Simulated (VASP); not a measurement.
Here is a VASP 6.6.1 calculation.

File INCAR:

```
ALGO = Normal ; EDIFF = 1E-6
ENCUT = 500 ; GGA = PE
GGA_COMPAT = F ; ISIF = 2
ISMEAR = -1 ; LASPH = T
LCHARG = F ; LNONCOLLINEAR = T
LORBIT = 11 ; LORBMOM = T
LREAL = F ; LSORBIT = T
LWAVE = F ; MAGMOM = 0 0 0 0 0 0
NBANDS = 28 ; NELM = 200
PREC = Accurate ; SIGMA = 0.02
```

Contents of KPOINTS:

```
k-points
0
Gamma
  6 6 6
```

Contents of POSCAR:

```
CsCl
1.0
    4.2000000000      0.0000000000      0.0000000000
    0.0000000000      4.2000000000      0.0000000000
    0.0000000000      0.0000000000      4.2000000000
Cs Cl
1 1
Direct
    0.0000000000      0.0000000000      0.0000000000
    0.5000000000      0.5000000000      0.5000000000
```

Potentials or basis: VASP PAW PBE potentials, release 64 (Cs_sv, Cl).

Command:

```bash
$ cat potpaw_PBE.64/Cs_sv/POTCAR potpaw_PBE.64/Cl/POTCAR > POTCAR
$ mpirun -np 1 vasp_ncl > vasp.out
```

Task: What does it give for the pressure?

Result: 0.1 GPa.

Task: Estimate the net moment.

Result: 0.00 μB per cell.

Moments on the atoms (μB; x, y, z):
```
Cs  0.00 0.00 0.00
Cl  0.00 0.00 0.00
```

A run of the PBE single point with spin-orbit coupling behind this (2 atoms in its input) took 25 s on one MPI rank of Intel Xeon 6975P-C (Granite Rapids). The host was shared with other jobs.
